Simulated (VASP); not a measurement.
Input of a VASP 6.6.1 run:

The input INCAR:

```
  PREC = Accurate
  ENCUT = 500
  EDIFF = 1E-6
  ISMEAR = 0
  SIGMA = 0.05
  LREAL = F
  LASPH = T
  NELM = 200
  ALGO = Normal
  ISIF = 2
  LWAVE = F
  LCHARG = T
  ISPIN = 2
  MAGMOM = 2 0 0
  LORBIT = 11
  LMAXMIX = 4
  LDAU = T
  LDAUTYPE = 1
  LDAUL = 2 -1
  LDAUU = 5 0
  LDAUJ = 0.7 0
  LDAUPRINT = 1
  GGA = PE
  LELF = T
  LVHAR = T
  NBANDS = 24
  GGA_COMPAT = F
```

Contents of KPOINTS:

```
Automatic mesh
0
Gamma
  6 6 6
```

Contents of POSCAR:

```
MoS2
1.0
    0.0000000000      2.9959514200      2.9959514200
    2.9959514200      0.0000000000      2.9959514200
    2.9959514200      2.9959514200      0.0000000000
Mo S
1 2
Direct
    0.0000000000      0.0000000000      0.0000000000
    0.2500000000      0.2500000000      0.2500000000
    0.7500000000      0.7500000000      0.7500000000
```

Potentials or basis: VASP PAW PBE potentials, release 64 (Mo_sv, S).

Run with:

```bash
$ cat potpaw_PBE.64/Mo_sv/POTCAR potpaw_PBE.64/S/POTCAR > POTCAR
$ mpirun -np 1 vasp_std > vasp.out
```

(1) Estimate the site moments.

(2) Estimate the pressure.

Results:

(1) Mo +1.96; S -0.09 μB.

(2) 3.9 GPa.

Caveat: the cell stands under pressure.

Run time: the PBE+U single point behind this (3 atoms in its input) took 37 s on one MPI rank of Intel Xeon 8481C. The host was shared, so the time is rough.
